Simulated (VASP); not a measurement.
Here is a VASP 6.6.1 calculation.

Contents of INCAR:

```
SYSTEM = Mg2CdO3
ALGO = Normal ; EDIFF = 1E-6
ENCUT = 600 ; GGA = PE
GGA_COMPAT = .False. ; ISIF = 2
ISMEAR = 0 ; LASPH = .True.
LCHARG = .False. ; LREAL = .False.
LWAVE = .False. ; NBANDS = 26
NELM = 120 ; PREC = Accurate
SIGMA = 0.15
```

KPOINTS

```
k-points
0
Gamma
  3 3 2
  0 0 0
```

Contents of POSCAR:

```
Mg2CdO3
1.0
    3.5962515967      0.0000000000      0.0000000000
    0.0000000000      3.5962515967      0.0000000000
    0.0000000000      0.0000000000      6.2427366569
Mg Cd O
2 1 3
Direct
    0.5000000000      0.5000000000      0.3176923345
    0.5000000000      0.5000000000      0.6823076655
    0.0000000000      0.0000000000      0.0000000000
    0.5000000000      0.5000000000      0.0000000000
    0.0000000000      0.5000000000      0.5302957562
    0.5000000000      0.0000000000      0.4697042438
```

Potentials or basis: VASP PAW PBE potentials, release 64 (Mg, Cd, O).

The run is started by

```sh
$ cat potpaw_PBE.64/Mg/POTCAR potpaw_PBE.64/Cd/POTCAR potpaw_PBE.64/O/POTCAR > POTCAR
$ mpirun -np 1 vasp_std > vasp.out
```

What does it give for the band gap on the k mesh?

Zero (bands 17 and 18 overlap by 0.38 eV).

Predict the pressure.

-0.7 GPa.

Estimate the largest force.

0.071 eV/Å.

Stress tensor (GPa, compression positive):
```
-0.60  0.00  0.00
 0.00 -0.60  0.00
 0.00  0.00 -0.79
```

Caveat: the k points lie up to 0.58 Å⁻¹ apart; semilocal functionals underestimate gaps, and a narrow one can read as zero.

The PBE single point behind this (6 atoms in its input) took 15 s of wall time on one MPI rank of Intel Xeon 8481C. The host was shared with other jobs.
